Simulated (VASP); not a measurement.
# WCl (F-43m) in VASP: relaxation of cell and atoms with PBE

Aim: the relaxation of cell and atoms of WCl with PBE.

All numbers are computed with VASP 6.6.1; they aren't measurements. Logs are shortened: lines on timing, memory, paths and dates and some standing lists are left out, and cuts for length are marked.

## 1. The cell of the first run

It takes space group F-43m (No. 216, cubic). Conventional cell: a = 5.783 Å, b = 5.783 Å, c = 5.783 Å, α = 90.00°, β = 90.00°, γ = 90.00°. W (site symmetry -43m) has 4 Cl at 2.50 Å within 3.3 Å. Cl (site symmetry -43m) has 4 W at 2.50 Å within 3.3 Å.

The cell was generated, and may not be a known phase.

## 2. Relaxation of cell and atoms, PBE

INCAR

```
PREC = Accurate
ENCUT = 500
EDIFF = 1E-7
ISMEAR = 0
SIGMA = 0.2
LREAL = F
LASPH = T
NELM = 120
ALGO = Normal
ISIF = 3
LWAVE = F
LCHARG = F
GGA = PE
IBRION = 2
NSW = 36
EDIFFG = -0.08
GGA_COMPAT = F
NELMIN = 4
```

KPOINTS

```
regular mesh
0
Gamma
  6 6 6
```

POSCAR

```
WCl
1.0
    0.0000000000      2.8915623700      2.8915623700
    2.8915623700      0.0000000000      2.8915623700
    2.8915623700      2.8915623700      0.0000000000
W Cl
1 1
Direct
    0.2500000000      0.2500000000      0.2500000000
    0.0000000000      0.0000000000      0.0000000000
```

Potentials or basis: VASP PAW PBE potentials, release 64 (W_sv, Cl).

On the command line:

```
$ cat potpaw_PBE.64/W_sv/POTCAR potpaw_PBE.64/Cl/POTCAR > POTCAR
$ mpirun -np 1 vasp_std > vasp.out
```

OUTCAR:

```text
PREC = Accurate
   ENCUT = 500
   EDIFF = 1E-7
   ISMEAR = 0
   LREAL = F
   LASPH = T
   NELM = 120
   ISIF = 3
   GGA = PE
   IBRION = 2
   NSW = 36
   EDIFFG = -0.08
   NELMIN = 4

 ion  position               nearest neighbor table
   1  0.250  0.250  0.250-   2 2.50   2 2.50   2 2.50   2 2.50
   2  0.000  0.000  0.000-   1 2.50   1 2.50   1 2.50   1 2.50

  LATTYP: Found a face centered cubic cell.
 ALAT       =     5.7831247400

  Lattice vectors:

 A1 = (   0.0000000000,   2.8915623700,   2.8915623700)
 A2 = (   2.8915623700,   0.0000000000,   2.8915623700)
 A3 = (   2.8915623700,   2.8915623700,   0.0000000000)

Analysis of symmetry for initial positions (statically):
=====================================================================
 Subroutine PRICEL returns:
 Original cell was already a primitive cell.

 Routine SETGRP: Setting up the symmetry group for a
 face centered cubic supercell.

 Subroutine GETGRP returns: Found 24 space group operations
 (whereof 24 operations were pure point group operations)
 out of a pool of 48 trial point group operations.

The static configuration has the point symmetry T_d .

Analysis of symmetry for dynamics (positions and initial velocities):
=====================================================================
 Subroutine PRICEL returns:
 Original cell was already a primitive cell.

 Routine SETGRP: Setting up the symmetry group for a
 face centered cubic supercell.

 Subroutine GETGRP returns: Found 24 space group operations
 (whereof 24 operations were pure point group operations)
 out of a pool of 48 trial point group operations.

The dynamic configuration has the point symmetry T_d .

 Subroutine INISYM returns: Found 24 space group operations
 (whereof 24 operations are pure point group operations),
 and found     1 'primitive' translations

----------------------------------------------------------------------------------------

                                     Primitive cell

  volume of cell :      48.3535

  direct lattice vectors                    reciprocal lattice vectors
     0.000000000  2.891562370  2.891562370    -0.172916900  0.172916900  0.172916900
     2.891562370  0.000000000  2.891562370     0.172916900 -0.172916900  0.172916900
     2.891562370  2.891562370  0.000000000     0.172916900  0.172916900 -0.172916900

  length of vectors
     4.089286720  4.089286720  4.089286720     0.299500856  0.299500856  0.299500856

  position of ions in fractional coordinates (direct lattice)
     0.250000000  0.250000000  0.250000000
     0.000000000  0.000000000  0.000000000

  ion indices of the primitive-cell ions
   primitive index   ion index
                 1           1
                 2           2

----------------------------------------------------------------------------------------

 KPOINTS: regular mesh

Automatic generation of k-mesh.
 Grid dimensions read from file:
 generate k-points for:    6    6    6

 Generating k-lattice:

  Cartesian coordinates                     Fractional coordinates (reciprocal lattice)
    -0.028819483  0.028819483  0.028819483     0.166666667  0.000000000  0.000000000
     0.028819483 -0.028819483  0.028819483     0.000000000  0.166666667  0.000000000
     0.028819483  0.028819483 -0.028819483     0.000000000  0.000000000  0.166666667

  Length of vectors
     0.049916809  0.049916809  0.049916809

  Shift w.r.t. Gamma in fractional coordinates (k-lattice)
     0.000000000  0.000000000  0.000000000

 Subroutine IBZKPT returns following result:
 ===========================================

 Found     16 irreducible k-points:

 Following reciprocal coordinates:
            Coordinates               Weight
  0.000000  0.000000  0.000000      1.000000
  0.166667  0.000000  0.000000      8.000000
  0.333333  0.000000  0.000000      8.000000
  0.500000  0.000000  0.000000      4.000000
  0.166667  0.166667  0.000000      6.000000
  0.333333  0.166667  0.000000     24.000000
[... 8 lines left out ...]
 -0.333333  0.333333  0.166667     24.000000
 -0.333333  0.500000  0.166667     12.000000
   k-points           NKPTS =     16   k-points in BZ     NKDIM =     16   number of bands    NBANDS=     14
   number of dos      NEDOS =    301   number of ions     NIONS =      2
   total plane-waves  NPLWV =  27000
   dimension x,y,z NGX =    30 NGY =   30 NGZ =   30
   dimension x,y,z NGXF=    60 NGYF=   60 NGZF=   60
   ions per type =               1   1
   NGX,Y,Z   is equivalent  to a cutoff of  12.20, 12.20, 12.20 a.u.
   NGXF,Y,Z  is equivalent  to a cutoff of  24.39, 24.39, 24.39 a.u.
 SYSTEM =  unknown system
   PREC   = accura    normal or accurate (medium, high low for compatibility)
   ISTART =      0    job   : 0-new  1-cont  2-samecut
   ICHARG =      2    charge: 1-file 2-atom 10-const
   ISPIN  =      1    spin polarized calculation?
   LNONCOLLINEAR =      F non collinear calculations
   LSORBIT =      F    spin-orbit coupling
   LASPH  =      T    aspherical Exc in radial PAW
   ENCUT  =  500.0 eV  36.75 Ry    6.06 a.u.   7.46  7.46  7.46*2*pi/ulx,y,z
   NELM   =    120;   NELMIN=  4; NELMDL= -5     # of ELM steps
   EDIFF  = 0.1E-06   stopping-criterion for ELM
   LREAL  =      F    real-space projection
   EDIFFG = -.8E-01   stopping-criterion for IOM
   NSW    =     36    number of steps for IOM
   IBRION =      2    ionic relax: 0-MD 1-quasi-New 2-CG
   NFREE  =      1    steps in history (QN), initial steepest desc. (CG)
   ISIF   =      3    stress and relaxation
   ISYM   =      2    0-nonsym 1-usesym 2-fastsym
   POTIM  = 0.5000    time-step for ionic-motion
   TEBEG  =    0.0;   TEEND  =   0.0 temperature during run
   PSTRESS=    0.0 pullay stress
   NELECT =      21.0000    total number of electrons
   NUPDOWN=      -1.0000    fix difference up-down
   EMIN   =  10.00;   EMAX   =-10.00  energy-range for DOS
   EFERMI =   0.00;   METHOD = LEGACY
   ISMEAR =     0;   SIGMA  =   0.20  broadening in eV -4-tet -1-fermi 0-gaus
   EFERMI_NEDOS =   21; number of points for ismear=-14 and -15
   IALGO  =     38    algorithm
   IMIX   =      4    mixing-type and parameters
     AMIX     =   0.40;   BMIX     =  1.00
     AMIX_MAG =   1.60;   BMIX_MAG =  1.00
  volume/ion in A,a.u.               =      24.18       163.15
  Fermi-wavevector in a.u.,A,eV,Ry     =   1.239763  2.342813 20.912325  1.537012
  Thomas-Fermi vector in A             =   2.374232
   LORBIT       =      0    0 simple, 1 ext, 2 COOP (PROOUT), +10 PAW based schemes
   GGA     = PE    functional components
   LHFCALC =     F    Hartree Fock is set to
   AEXX    =    0.0000 exact exchange contribution
   IVDW    =     0    specifies the selected vdW correction
   LEPSILON=     F    determine dielectric tensor
   LRPA    =     F    only Hartree local field effects (RPA)
 conjugate gradient relaxation of ions
 non-spin polarized calculation
 Gauss-broadening in eV      SIGMA  =   0.20
  energy-cutoff  :      500.00
  volume of cell :       48.35
 maximum number of plane-waves:      1243
 NGX is ok and might be reduce to    30

--------------------------------------- Ionic step        1  -------------------------------------------

 number of electron      21.0000003 magnetization

 Free energy of the ion-electron system (eV)
  ---------------------------------------------------
  ext. energy  EPLUGINS =         0.00000000
  ---------------------------------------------------
  free energy    TOTEN  =       -10.86549256 eV

  energy without entropy =      -10.79499438  energy(sigma->0) =      -10.83024347

 E-fermi :   5.5346     XC(G=0):  -9.9507

 val. band max:        5.5036451973   @ k =  -0.3333   0.3333   0.1667
 cond. band min:       5.5581079893   @ k =  -0.1667   0.1667   0.0000
 fundamental gap:      0.0544627920
 Fermi energy:         5.5346193546

 k-point     1 :       0.0000    0.0000    0.0000
  band No.  band energies     occupation
      1     -68.8429      2.00000
      2     -33.0524      2.00000
      3     -33.0524      2.00000
      4     -33.0524      2.00000
      5     -13.1324      2.00000
      6      -1.5978      2.00000
      7      -1.5978      2.00000
      8      -1.5978      2.00000
      9       3.8538      2.00000
     10       4.9915      1.99988
     11       4.9915      1.99988
     12       7.7905      0.00000
     13       7.7905      0.00000
     14       7.7905      0.00000

 k-point     2 :       0.1667    0.0000    0.0000
  band No.  band energies     occupation
      1     -68.8428      2.00000
      2     -33.0598      2.00000
      3     -33.0535      2.00000
      4     -33.0535      2.00000
      5     -13.0574      2.00000
      6      -1.8410      2.00000
      7      -1.5416      2.00000
      8      -1.5416      2.00000
      9       4.6511      2.00000
     10       4.9112      1.99999
     11       4.9112      1.99999
     12       7.2366      0.00000
     13       7.7372      0.00000
     14       7.7372      0.00000
[... 285 lines left out ...]
 VOLUME and BASIS-vectors are now :
 -----------------------------------------------------------------------------
  energy-cutoff  :      500.00
  volume of cell :       32.81
      direct lattice vectors                 reciprocal lattice vectors
    -0.000000000  2.540888075  2.540888075    -0.196781592  0.196781592  0.196781592
     2.540888075  0.000000000  2.540888075     0.196781592 -0.196781592  0.196781592
     2.540888075  2.540888075 -0.000000000     0.196781592  0.196781592 -0.196781592

 POSITION                                       TOTAL-FORCE (eV/Angst)
 -----------------------------------------------------------------------------------
      1.27044      1.27044      1.27044         0.000000      0.000000      0.000000
      2.54089      2.54089     -0.00000        -0.000000     -0.000000     -0.000000
 -----------------------------------------------------------------------------------
    total drift:                               -0.000001     -0.000001     -0.000001

  FREE ENERGIE OF THE ION-ELECTRON SYSTEM (eV)
  ---------------------------------------------------
  free  energy   TOTEN  =       -11.1228528222 eV

  energy  without entropy=      -11.0817322667  energy(sigma->0) =      -11.10229254

--------------------------------------- Ionic step        3  -------------------------------------------

 number of electron      20.9999998 magnetization

 Free energy of the ion-electron system (eV)
  ---------------------------------------------------
  ext. energy  EPLUGINS =         0.00000000
  ---------------------------------------------------
  free energy    TOTEN  =       -11.54116475 eV

  energy without entropy =      -11.49302205  energy(sigma->0) =      -11.51709340

 E-fermi :   7.9666     XC(G=0): -11.0670

 val. band max:        7.9350137767   @ k =   0.1667   0.1667   0.0000
 cond. band min:       7.9783625183   @ k =   0.5000   0.3333   0.0000
 fundamental gap:      0.0433487416
 Fermi energy:         7.9666269610

 k-point     1 :       0.0000    0.0000    0.0000
  band No.  band energies     occupation
      1     -66.1928      2.00000
      2     -30.4919      2.00000
      3     -30.4919      2.00000
      4     -30.4919      2.00000
      5     -11.7843      2.00000
      6      -0.2619      2.00000
      7      -0.2619      2.00000
      8      -0.2619      2.00000
      9       6.5986      2.00000
     10       7.0936      2.00000
     11       7.0936      2.00000
     12      11.2100      0.00000
     13      11.2100      0.00000
     14      11.2100      0.00000

 k-point     2 :       0.1667    0.0000    0.0000
  band No.  band energies     occupation
      1     -66.1923      2.00000
      2     -30.5154      2.00000
      3     -30.4951      2.00000
      4     -30.4951      2.00000
      5     -11.6421      2.00000
      6      -0.5224      2.00000
      7      -0.1639      2.00000
      8      -0.1639      2.00000
      9       6.9638      2.00000
     10       6.9638      2.00000
     11       7.5407      1.99740
     12      10.5262      0.00000
     13      11.2463      0.00000
     14      11.2463      0.00000
[... 249 lines left out ...]
 VOLUME and BASIS-vectors are now :
 -----------------------------------------------------------------------------
  energy-cutoff  :      500.00
  volume of cell :       38.40
      direct lattice vectors                 reciprocal lattice vectors
    -0.000000000  2.677770513  2.677770513    -0.186722498  0.186722498  0.186722498
     2.677770513  0.000000000  2.677770513     0.186722498 -0.186722498  0.186722498
     2.677770513  2.677770513 -0.000000000     0.186722498  0.186722498 -0.186722498

 POSITION                                       TOTAL-FORCE (eV/Angst)
 -----------------------------------------------------------------------------------
      1.33889      1.33889      1.33889         0.000000      0.000000     -0.000000
      0.00000      0.00000      0.00000        -0.000000     -0.000000      0.000000
 -----------------------------------------------------------------------------------
    total drift:                               -0.000000     -0.000000     -0.000000

  FREE ENERGIE OF THE ION-ELECTRON SYSTEM (eV)
  ---------------------------------------------------
  free  energy   TOTEN  =       -11.5411647456 eV

  energy  without entropy=      -11.4930220460  energy(sigma->0) =      -11.51709340

 reached required accuracy - stopping structural energy minimisation
```

Wall time 39 s (1 thread of Intel Xeon 8481C, shared host); peak memory 0.18 GiB.

Results:

| Item | Value |
| --- | --- |
| Free energy | -11.5412 eV |
| Relaxed volume | 19.20 Å³/atom |
| Relaxed cell | a = 3.787 Å, b = 3.787 Å, c = 3.787 Å, α = 60.00°, β = 60.00°, γ = 60.00° |
| Space group after relaxing (to 0.1 Å) | F-43m (No. 216) |
| Energy gained by relaxing | 337.8 meV/atom |
| Ionic steps | 3 |
| Pressure after relaxing | -0.6 GPa |
| Band gap on the k mesh | zero (an odd number of electrons rules out a gap without spin polarisation) |

The path:
```tsv
step	energy change (eV)	largest force (eV/Å)	pressure (GPa)	volume (Å³)
1	0.0000	0.0000	-16.66	48.35
2	-0.2574	0.0000	28.89	32.81
3	-0.6757	0.0000	-0.63	38.40
```

Final structure:
```yaml
crystal:
  lattice:
    - [0.00000, 2.67777, 2.67777]
    - [2.67777, 0.00000, 2.67777]
    - [2.67777, 2.67777, 0.00000]
  atoms:
    - { symbol: W, position: [0.25000, 0.25000, 0.25000] }
    - { symbol: Cl, position: [0.00000, 0.00000, 0.00000] }
```

Levels at points of the mesh, in eV from the Fermi level:
```csv
k point,band 7,band 8,band 9,band 10,band 11,band 12,band 13,band 14
"(0.00, 0.00, 0.00)",-8.23,-8.23,-1.37,-0.87,-0.87,3.24,3.24,3.24
"(0.50, 0.00, 0.00)",-7.87,-7.87,-0.66,-0.42,-0.42,1.47,1.47,2.05
"(0.50, 0.50, 0.00)",-7.36,-7.36,-2.36,-1.02,0.58,0.70,0.70,6.25
```

Caveat: the volume moved by over 15 % at a fixed basis, so the end points are rough; spin-orbit coupling is left out, which moves the levels of the heavy elements; an odd number of electrons without spin polarisation forces a metal; a magnetic or distorted state may lie lower.

The gap in the log of VASP goes by the Fermi energy; the results here count the filled bands.